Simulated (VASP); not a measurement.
# SiTe (P1) in VASP: further runs

Runs on SiTe. Level: PBE. Tasks: single point, relaxation of cell and atoms.

Program: VASP 6.6.1. These are calculated values, not measurements. Logs are shortened: lines on timing, memory, paths and dates and some standing lists are left out, and cuts for length are marked.

### Step 1. The cell of the first run

The typed cell holds 8 atoms: a = 3.907 Å, b = 6.624 Å, c = 12.517 Å, α = 90.19°, β = 87.85°, γ = 90.01°.

### Step 2. Single point, PBE

Input file INCAR:

```
PREC = Accurate
ENCUT = 520
EDIFF = 1E-7
ISMEAR = 0
SIGMA = 0.1
LREAL = False
LASPH = True
NELM = 100
ALGO = Normal
ISIF = 2
LWAVE = False
LCHARG = False
GGA = PE
NBANDS = 30
```

Input file KPOINTS:

```
Automatic mesh
0
Gamma
  4 2 1
```

Input file POSCAR:

```
SiTe
1.0
    1.9536385811     -3.3821758555     -0.0723967544
   -5.7364138810     -3.3117561343      0.0108686441
    0.1369189033     -0.1945162678    -12.5148975183
Si Te
4 4
Direct
    0.0253836313     -0.0060057252      0.1860120868
    0.5278402468      0.4946330513      0.1857822462
   -0.0262319920      0.0062754008      0.8139406101
    0.4725758033      0.5052291368      0.8142547598
    0.5108699968      0.8297785348      0.3074777449
    1.0133834701      0.3297841381      0.3070632457
    0.9878701436      0.6700885954      0.6930870766
    0.4883087002      0.1702168682      0.6923822299
```

Potentials or basis: VASP PAW PBE potentials, release 64 (Si, Te).

The run is started by

```console
> cat potpaw_PBE.64/Si/POTCAR potpaw_PBE.64/Te/POTCAR > POTCAR
> mpirun -np 1 vasp_std > vasp.out
```

OUTCAR:

```text
PREC = Accurate
   ENCUT = 520
   EDIFF = 1E-7
   ISMEAR = 0
   LREAL = False
   LASPH = True
   NELM = 100
   ISIF = 2
   GGA = PE

 ion  position               nearest neighbor table
   1  0.025  0.994  0.186-   6 2.69   5 2.70   5 2.71
   2  0.528  0.495  0.186-   5 2.69   6 2.71   6 2.71
   3  0.974  0.006  0.814-   7 2.69   8 2.70   8 2.71
   4  0.473  0.505  0.814-   8 2.69   7 2.70   7 2.71
   5  0.511  0.830  0.307-   2 2.69   1 2.70   1 2.71
   6  0.013  0.330  0.307-   1 2.69   2 2.71   2 2.71
   7  0.988  0.670  0.693-   3 2.69   4 2.70   4 2.71
   8  0.488  0.170  0.692-   4 2.69   3 2.70   3 2.71

  LATTYP: Found a triclinic cell.
 ALAT       =    13.2515332791
 B/A-ratio  =     0.2947991298
 C/A-ratio  =     0.4998491113
 COS(alpha) =     0.0002598813
 COS(beta)  =     0.0032352889
 COS(gamma) =     0.3301767488

  Lattice vectors:

 A1 = (  -2.0905574844,   3.5766921233,  12.5872942727)
 A2 = (  -1.9536385811,   3.3821758555,   0.0723967544)
 A3 = (  -5.7364138810,  -3.3117561343,   0.0108686441)

Analysis of symmetry for initial positions (statically):
=====================================================================
 Subroutine PRICEL returns:
 Original cell was already a primitive cell.

 Routine SETGRP: Setting up the symmetry group for a
 triclinic supercell.

 Subroutine GETGRP returns: Found  1 space group operations
 (whereof  1 operations were pure point group operations)
 out of a pool of  2 trial point group operations.

The static configuration has the point symmetry C_1 .

Analysis of symmetry for dynamics (positions and initial velocities):
=====================================================================
 Subroutine PRICEL returns:
 Original cell was already a primitive cell.

 Routine SETGRP: Setting up the symmetry group for a
 triclinic supercell.

 Subroutine GETGRP returns: Found  1 space group operations
 (whereof  1 operations were pure point group operations)
 out of a pool of  2 trial point group operations.

The dynamic configuration has the point symmetry C_1 .

 Subroutine INISYM returns: Found  1 space group operations
 (whereof  1 operations are pure point group operations),
 and found     1 'primitive' translations

----------------------------------------------------------------------------------------

                                     Primitive cell

  volume of cell :     323.6651

  direct lattice vectors                    reciprocal lattice vectors
     1.953638581 -3.382175855 -0.072396754     0.128059538 -0.221800696  0.004848431
    -5.736413881 -3.311756134  0.010868644    -0.130732359 -0.075509143 -0.000256652
     0.136918903 -0.194516268-12.514897518    -0.000854340  0.001217506 -0.079933040

  length of vectors
     3.906540479  6.623767133 12.517157955     0.256160694  0.150972336  0.079946876

  position of ions in fractional coordinates (direct lattice)
     0.025383631  0.993994275  0.186012087
     0.527840247  0.494633051  0.185782246
     0.973768008  0.006275401  0.813940610
     0.472575803  0.505229137  0.814254760
     0.510869997  0.829778535  0.307477745
     0.013383470  0.329784138  0.307063246
     0.987870144  0.670088595  0.693087077
     0.488308700  0.170216868  0.692382230

  ion indices of the primitive-cell ions
   primitive index   ion index
                 1           1
                 2           2
                 3           3
                 4           4
                 5           5
                 6           6
                 7           7
                 8           8

----------------------------------------------------------------------------------------

 KPOINTS: Automatic mesh

Automatic generation of k-mesh.
 Grid dimensions read from file:
 generate k-points for:    4    2    1

 Generating k-lattice:

  Cartesian coordinates                     Fractional coordinates (reciprocal lattice)
     0.032014884 -0.055450174  0.001212108     0.250000000  0.000000000  0.000000000
    -0.065366180 -0.037754572 -0.000128326     0.000000000  0.500000000 -0.000000000
    -0.000854340  0.001217506 -0.079933040     0.000000000 -0.000000000  1.000000000

  Length of vectors
     0.064040173  0.075486168  0.079946876

  Shift w.r.t. Gamma in fractional coordinates (k-lattice)
     0.000000000  0.000000000  0.000000000

 Subroutine IBZKPT returns following result:
 ===========================================

 Found      6 irreducible k-points:

 Following reciprocal coordinates:
            Coordinates               Weight
  0.000000  0.000000  0.000000      1.000000
  0.250000  0.000000  0.000000      2.000000
  0.500000  0.000000  0.000000      1.000000
  0.000000  0.500000 -0.000000      1.000000
  0.250000  0.500000 -0.000000      2.000000
  0.500000  0.500000  0.000000      1.000000
   k-points           NKPTS =      6   k-points in BZ     NKDIM =      6   number of bands    NBANDS=     30
   number of dos      NEDOS =    301   number of ions     NIONS =      8
   total plane-waves  NPLWV = 144000
   dimension x,y,z NGX =    30 NGY =   50 NGZ =   96
   dimension x,y,z NGXF=    60 NGYF=  100 NGZF=  192
   ions per type =               4   4
   NGX,Y,Z   is equivalent  to a cutoff of  12.77, 12.55, 12.75 a.u.
   NGXF,Y,Z  is equivalent  to a cutoff of  25.53, 25.10, 25.50 a.u.
 SYSTEM =  unknown system
   PREC   = accura    normal or accurate (medium, high low for compatibility)
   ISTART =      0    job   : 0-new  1-cont  2-samecut
   ICHARG =      2    charge: 1-file 2-atom 10-const
   ISPIN  =      1    spin polarized calculation?
   LNONCOLLINEAR =      F non collinear calculations
   LSORBIT =      F    spin-orbit coupling
   LASPH  =      T    aspherical Exc in radial PAW
   ENCUT  =  520.0 eV  38.22 Ry    6.18 a.u.   7.26 12.32 23.27*2*pi/ulx,y,z
   NELM   =    100;   NELMIN=  2; NELMDL= -5     # of ELM steps
   EDIFF  = 0.1E-06   stopping-criterion for ELM
   LREAL  =      F    real-space projection
   EDIFFG = 0.1E-05   stopping-criterion for IOM
   NSW    =      0    number of steps for IOM
   IBRION =     -1    ionic relax: 0-MD 1-quasi-New 2-CG
   NFREE  =      0    steps in history (QN), initial steepest desc. (CG)
   ISIF   =      2    stress and relaxation
   ISYM   =      2    0-nonsym 1-usesym 2-fastsym
   POTIM  = 0.5000    time-step for ionic-motion
   TEBEG  =    0.0;   TEEND  =   0.0 temperature during run
   PSTRESS=    0.0 pullay stress
   NELECT =      40.0000    total number of electrons
   NUPDOWN=      -1.0000    fix difference up-down
   EMIN   =  10.00;   EMAX   =-10.00  energy-range for DOS
   EFERMI =   0.00;   METHOD = LEGACY
   ISMEAR =     0;   SIGMA  =   0.10  broadening in eV -4-tet -1-fermi 0-gaus
   EFERMI_NEDOS =   21; number of points for ismear=-14 and -15
   IALGO  =     38    algorithm
   IMIX   =      4    mixing-type and parameters
     AMIX     =   0.40;   BMIX     =  1.00
     AMIX_MAG =   1.60;   BMIX_MAG =  1.00
  volume/ion in A,a.u.               =      40.46       273.02
  Fermi-wavevector in a.u.,A,eV,Ry     =   0.815448  1.540973  9.047265  0.664955
  Thomas-Fermi vector in A             =   1.925538
   LORBIT       =      0    0 simple, 1 ext, 2 COOP (PROOUT), +10 PAW based schemes
   GGA     = PE    functional components
   LHFCALC =     F    Hartree Fock is set to
   AEXX    =    0.0000 exact exchange contribution
   IVDW    =     0    specifies the selected vdW correction
   LEPSILON=     F    determine dielectric tensor
   LRPA    =     F    only Hartree local field effects (RPA)
 non-spin polarized calculation
 Gauss-broadening in eV      SIGMA  =   0.10
  energy-cutoff  :      520.00
  volume of cell :      323.67
 maximum number of plane-waves:      8729
 NGX is ok and might be reduce to    30
   NGX = 15   NGY = 25   NGZ = 47

 number of electron      40.0000000 magnetization

 Free energy of the ion-electron system (eV)
  ---------------------------------------------------
  ext. energy  EPLUGINS =         0.00000000
  ---------------------------------------------------
  free energy    TOTEN  =       -31.79325401 eV

  energy without entropy =      -31.79325401  energy(sigma->0) =      -31.79325401

 E-fermi :   2.5631     XC(G=0):  -7.2215

 val. band max:        2.0817027156   @ k =   0.2500   0.0000   0.0000
 cond. band min:       3.4943277719   @ k =   0.0000   0.5000  -0.0000
 fundamental gap:      1.4126250563
 Fermi energy:         2.5630585985

 k-point     1 :       0.0000    0.0000    0.0000
  band No.  band energies     occupation
      1     -10.3303      2.00000
      2     -10.3128      2.00000
      3      -8.6726      2.00000
      4      -8.6662      2.00000
      5      -5.0588      2.00000
      6      -5.0446      2.00000
[... 22 lines left out ...]
     29       5.2560      0.00000
     30       5.2592      0.00000

 k-point     2 :       0.2500    0.0000    0.0000
  band No.  band energies     occupation
      1      -9.8695      2.00000
      2      -9.8529      2.00000
      3      -8.4697      2.00000
      4      -8.4661      2.00000
      5      -5.0274      2.00000
      6      -5.0064      2.00000
[... 22 lines left out ...]
     29       6.0443      0.00000
     30       6.1648      0.00000

 k-point     3 :       0.5000    0.0000    0.0000
  band No.  band energies     occupation
      1      -8.8111      2.00000
      2      -8.8054      2.00000
      3      -8.8001      2.00000
      4      -8.7945      2.00000
      5      -4.7251      2.00000
      6      -4.7184      2.00000
[... 22 lines left out ...]
     29       6.3540      0.00000
     30       6.3597      0.00000

 k-point     4 :       0.0000    0.5000   -0.0000
  band No.  band energies     occupation
      1      -9.6923      2.00000
      2      -9.6919      2.00000
      3      -9.6761      2.00000
      4      -9.6757      2.00000
      5      -3.8573      2.00000
      6      -3.8532      2.00000
[... 22 lines left out ...]
     29       5.9341      0.00000
     30       5.9389      0.00000

 k-point     5 :       0.2500    0.5000   -0.0000
  band No.  band energies     occupation
      1      -9.3019      2.00000
      2      -9.3012      2.00000
      3      -9.2874      2.00000
      4      -9.2870      2.00000
      5      -4.2168      2.00000
      6      -4.2134      2.00000
[... 22 lines left out ...]
     29       5.8531      0.00000
     30       5.8742      0.00000

 k-point     6 :       0.5000    0.5000    0.0000
  band No.  band energies     occupation
      1      -8.7557      2.00000
      2      -8.7541      2.00000
      3      -8.7491      2.00000
      4      -8.7489      2.00000
      5      -5.0991      2.00000
      6      -5.0956      2.00000
[... 22 lines left out ...]
     29       5.9912      0.00000
     30       6.0022      0.00000

------------------------ aborting loop because EDIFF is reached ----------------------------------------

  FORCE on cell =-STRESS in cart. coord.  units (eV):
  Direction    XX          YY          ZZ          XY          YZ          ZX
  --------------------------------------------------------------------------------------
  -------------------------------------------------------------------------------------
  Total       -0.3955715     -0.3979570      0.1911876     -0.0077942      0.0213963     -0.0334288
  in kB       -1.9581220     -1.9699303      0.9463995     -0.0385824      0.1059141     -0.1654762
  external PRESSURE =      -0.9938843 kB  Pullay stress =       0.0000000 kB

 VOLUME and BASIS-vectors are now :
 -----------------------------------------------------------------------------
  energy-cutoff  :      520.00
  volume of cell :      323.67
      direct lattice vectors                 reciprocal lattice vectors
     1.953638581 -3.382175855 -0.072396754     0.128059538 -0.221800696  0.004848431
    -5.736413881 -3.311756134  0.010868644    -0.130732359 -0.075509143 -0.000256652
     0.136918903 -0.194516268-12.514897518    -0.000854340  0.001217506 -0.079933040

 POSITION                                       TOTAL-FORCE (eV/Angst)
 -----------------------------------------------------------------------------------
     -5.62690     -3.41390     -2.31896         0.004034     -0.005304      0.015873
     -1.78077     -3.45949     -2.35788        -0.001609     -0.001035      0.010540
      1.97784     -3.47256    -10.25681         0.000592      0.003301     -0.014185
     -1.86347     -3.42992    -10.21904         0.012950     -0.006960     -0.014529
     -3.71980     -4.53569     -3.87602         0.006910     -0.000379     -0.013204
     -1.82359     -1.19716     -3.84025        -0.001984      0.003816     -0.015765
     -1.81907     -5.69514     -8.73815        -0.013233      0.007897      0.020485
      0.07234     -2.34994     -8.69859        -0.007660     -0.001336      0.010785
 -----------------------------------------------------------------------------------
    total drift:                                0.000008     -0.000017     -0.000006

  FREE ENERGIE OF THE ION-ELECTRON SYSTEM (eV)
  ---------------------------------------------------
  free  energy   TOTEN  =       -31.7932540128 eV

  energy  without entropy=      -31.7932540128  energy(sigma->0) =      -31.79325401
```

Run time: 1.7 min. Hardware: 1 thread of Intel Xeon Platinum 8375C at 2.90GHz (Ice Lake), shared host; peak memory 0.37 GiB.

Results:

| Quantity | Value |
| --- | --- |
| Free energy | -31.7933 eV |
| Pressure | -0.1 GPa |
| Largest force | 0.026 eV/Å |
| Band gap on the k mesh | 1.41 eV |

Forces in eV/Å, atoms in the order of the input:
```
Si   0.004 -0.005  0.016
Si  -0.002 -0.001  0.011
Si   0.001  0.003 -0.014
Si   0.013 -0.007 -0.015
Te   0.007  0.000 -0.013
Te  -0.002  0.004 -0.016
Te  -0.013  0.008  0.020
Te  -0.008 -0.001  0.011
```

Caveat: the k points lie up to 0.50 Å⁻¹ apart; spin-orbit coupling is left out, which moves the levels of the heavy elements.

### Step 3. Relaxation of cell and atoms, PBE

This run uses another cell than the first one, of 39.44 Å³/atom, 0.975 times its volume.

Input file INCAR:

```
PREC     = Accurate       # precision mode
ENCUT    = 600            # plane-wave cutoff, eV
EDIFF    = 1E-7           # SCF threshold, eV
ISMEAR   = 0              # smearing method
SIGMA    = 0.1            # smearing width, eV
LREAL    = F              # projectors in reciprocal space
LASPH    = T              # aspherical terms in the spheres
NELM     = 100            # most SCF steps
ALGO     = Normal         # electronic algorithm
ISIF     = 3              # what is computed and relaxed
LWAVE    = F              # write WAVECAR
LCHARG   = F              # write CHGCAR
GGA      = PE             # functional
IBRION   = 2              # ionic algorithm
NSW      = 80             # ionic steps
EDIFFG   = -0.025         # ionic threshold
```

Input file KPOINTS:

```
regular mesh
0
Gamma
  4 2 1
```

Input file POSCAR:

```
SiTe
1.0
    1.8478008777     -3.2684163927     -0.0721046473
   -5.8801019712     -3.4628098463      0.0079289244
    0.1277452173     -0.1920340823    -12.3221031842
Si Te
4 4
Direct
    0.0091211042     -0.0000203170      0.1798468394
    0.5235271512      0.4986006135      0.1851403613
   -0.0078571817      0.0105119169      0.8132215831
    0.4896209635      0.4993876512      0.8221463927
    0.5024893086      0.8261822577      0.3104084966
    1.0199914528      0.3302362298      0.3069152219
    0.9712124437      0.6749432072      0.6887025460
    0.4918947578      0.1601584408      0.6936185590
```

Potentials or basis: VASP PAW PBE potentials, release 64 (Si, Te).

The run is started by

```console
> cat potpaw_PBE.64/Si/POTCAR potpaw_PBE.64/Te/POTCAR > POTCAR
> mpirun -np 1 vasp_std > vasp.out
```

Wall time 36 min (1 thread of Intel Xeon Platinum 8375C at 2.90GHz (Ice Lake), shared host); peak memory 0.46 GiB.

It converged, with:

- Free energy: -31.7969 eV
- Relaxed volume: 41.45 Å³/atom
- Relaxed cell: a = 3.888 Å, b = 6.600 Å, c = 12.926 Å, α = 89.66°, β = 88.50°, γ = 90.00°
- Space group after relaxing (to 0.05 Å): P-1 (No. 2)
- Energy gained by relaxing: 40.8 meV/atom
- Ionic steps: 29
- Pressure after relaxing: 0.0 GPa
- Largest force after relaxing: 0.018 eV/Å
- Band gap on the k mesh: 1.53 eV

Forces on the atoms (eV/Å):
```
Si  -0.006  0.003 -0.017
Si   0.016 -0.007  0.001
Si   0.000  0.001  0.008
Si   0.000  0.000 -0.004
Te  -0.002  0.016  0.006
Te  -0.005 -0.012  0.008
Te  -0.008  0.014  0.004
Te   0.004 -0.013 -0.005
```

Step by step:
```tsv
step	energy change (eV)	largest force (eV/Å)	pressure (GPa)	volume (Å³)
1	0.0000	1.0349	-0.13	315.54
2	-0.2666	0.4247	0.11	313.88
3	-0.2782	0.3830	0.25	313.37
4	-0.3131	0.1446	-0.15	316.08
5	-0.3132	0.1528	-0.17	316.24
6	-0.3166	0.1036	0.10	314.50
7	-0.3167	0.1000	0.08	314.66
8	-0.3179	0.0348	0.04	315.11
9	-0.3181	0.0435	0.02	315.37
10	-0.3186	0.0389	0.02	315.72
11	-0.3192	0.0682	0.04	316.67
12	-0.3195	0.0660	0.03	316.94
13	-0.3202	0.0595	0.02	317.74
14	-0.3212	0.0472	0.00	319.35
15	-0.3214	0.0900	-0.04	322.55
16	-0.3216	0.0690	-0.02	321.12
17	-0.3225	0.0549	0.00	321.84
18	-0.3237	0.0328	0.05	323.45
19	-0.3225	0.0925	0.16	326.65
20	-0.3238	0.0477	0.09	324.29
21	-0.3242	0.0675	-0.04	326.62
22	-0.3243	0.0542	-0.01	325.97
23	-0.3247	0.0391	0.00	326.60
24	-0.3251	0.0356	0.00	327.92
25	-0.3252	0.0413	0.00	328.53
26	-0.3255	0.0322	0.00	329.12
27	-0.3260	0.0262	0.00	330.52
28	-0.3260	0.0320	0.00	331.16
29	-0.3262	0.0185	0.01	331.62
```

Final structure:
```xyz
8
Lattice="1.9453 -3.3665 -0.0521 -5.7151 -3.3018 -0.0197 0.0502 -0.1621 -12.9245" Properties=species:S:1:pos:R:3 pbc="T T T"
Si   -5.6363   -3.3982   -2.4377
Si   -1.8280   -3.4098   -2.4599
Si    1.9201   -3.4361  -10.5559
Si   -1.8962   -3.4163  -10.5383
Te   -3.7304   -4.5196   -3.9917
Te   -1.8537   -1.1569   -3.9506
Te   -1.8652   -5.6692   -9.0464
Te    0.0111   -2.3154   -9.0046
```

Levels at points of the mesh, in eV from the valence-band top:
```tsv
k point	band 17	band 18	band 19	band 20	band 21	band 22	band 23	band 24
(0.00, 0.00, 0.00)	-0.38	-0.24	-0.24	-0.07	1.64	1.67	1.98	2.30
(0.50, 0.00, 0.00)	-0.92	-0.91	-0.74	-0.73	2.30	2.30	2.31	2.31
(0.00, 0.50, 0.00)	-0.57	-0.55	-0.09	-0.08	1.53	1.53	1.72	1.72
(0.50, 0.50, 0.00)	-1.36	-1.34	-1.34	-1.32	1.79	1.82	1.84	1.87
```

Caveat: the k points lie up to 0.49 Å⁻¹ apart in the final cell; spin-orbit coupling is left out, which moves the levels of the heavy elements.
